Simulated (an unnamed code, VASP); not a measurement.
## SiGe7 in VASP and in the unnamed code

```
Si Ge
1.0
     4.04555    2.33570    6.60403
    -4.04555    2.33570    6.60403
     0.00000   -4.67140    6.60403
Si Ge
2 14
Direct
  0.93920 0.93920 0.93920
  0.06080 0.06080 0.06080
  0.93746 0.43760 0.43760
  0.06105 0.06105 0.56731
  0.56255 0.56255 0.56255
  0.43760 0.93746 0.43760
  0.43760 0.43760 0.93746
  0.56731 0.06105 0.06105
  0.06105 0.56731 0.06105
  0.06254 0.56240 0.56240
  0.93895 0.43269 0.93895
  0.43745 0.43745 0.43745
  0.56240 0.56240 0.06254
  0.93895 0.93895 0.43269
  0.56240 0.06254 0.56240
  0.43269 0.93895 0.93895
```

Alike in both runs: functional PBE; k mesh 3 × 3 × 3; occupations gaussian, width 0.2 eV; no spin polarisation.

The unnamed code relaxed the structure, and its values are those at the end. VASP's run is a single point on that final structure, the one shown.

|  | VASP | unnamed code |
| --- | --- | --- |
| version | VASP 6.6.1 | unnamed code |
| potentials or method | VASP PAW PBE potentials, release 64 (Si, Ge_d) | scalar-relativistic, plane waves, PAW |
| plane-wave cutoff (eV) | 520 | 420 |
| valence electrons in the cell | 204 | 204 |

VASP gave:

```
gap on the k mesh at the Fermi level (eV) : none
pressure (GPa)                            : 0.0
rms of the force components (eV/Å)        : 0.011
```

Q: What did the unnamed code give for the same quantities?

A: gap on the k mesh at the Fermi level (eV): none; pressure (GPa): 0.0; rms of the force components (eV/Å): 0.010.

A gap of «none» marks a metal or a gap that the smearing closes. With one functional, cell and mesh, what is left measures potentials, basis and numerics.

Cost of the runs:

- unnamed code: 75 s of wall time on 1 thread of an Intel Xeon Platinum 8259CL (Skylake/Cascade Lake), started by `dft run input.yaml --threads 1 --pin off --max-ram 2560MiB --backend cpu --events-out ev --progress --plain --runs-dir out`.

Each time is that of a single run on a shared host, so it is rough. The unnamed code's time covers its whole relaxation, of 4 steps. The unnamed code was a development build. These times show the scale of the cost.
